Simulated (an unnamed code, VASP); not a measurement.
C: VASP beside the unnamed code

```
C
1.0
     2.45617    0.00000    0.00000
    -1.22809    2.12711    0.00000
     0.00000    0.00000    8.52380
C
2
Direct
  0.26281 0.52563 0.00000
  0.66667 0.33333 0.00000
```

Alike in both runs: task single point; functional PBE; dispersion D3(BJ); k mesh 30 × 30 × 8; occupations gaussian, width 0.15 eV; no spin polarisation.

|  | VASP | unnamed code |
| --- | --- | --- |
| version | VASP 6.6.1 | unnamed code |
| potentials or method | VASP PAW PBE potentials, release 64 (C) | scalar-relativistic, plane waves, PAW |
| plane-wave cutoff (eV) | 520 | 420 |
| valence electrons in the cell | 8 | 8 |

The unnamed code gave:

```
gap on the k mesh at the Fermi level (eV) : none
rms of the force components (eV/Å)        : 4.723
```

Task: Estimate VASP's values.

Result: gap on the k mesh at the Fermi level (eV): none; rms of the force components (eV/Å): 4.710.

Atom by atom the forces differ by 0.014 eV/Å (rms over components). A gap of «none» marks a metal or a gap that the smearing closes.

Time and hardware:

- unnamed code: 46 s of wall time on 1 thread of an Intel Xeon at 2.5 GHz (Skylake/Cascade Lake), started by `dft run input.yaml --threads 1 --pin off --max-ram 2560MiB --backend cpu --events-out ev --progress --plain --runs-dir out`.

Each time is that of a single run on a shared host, so it is rough. A run may also have computed things that aren't shown. The unnamed code was a development build. These times show the scale of the cost.
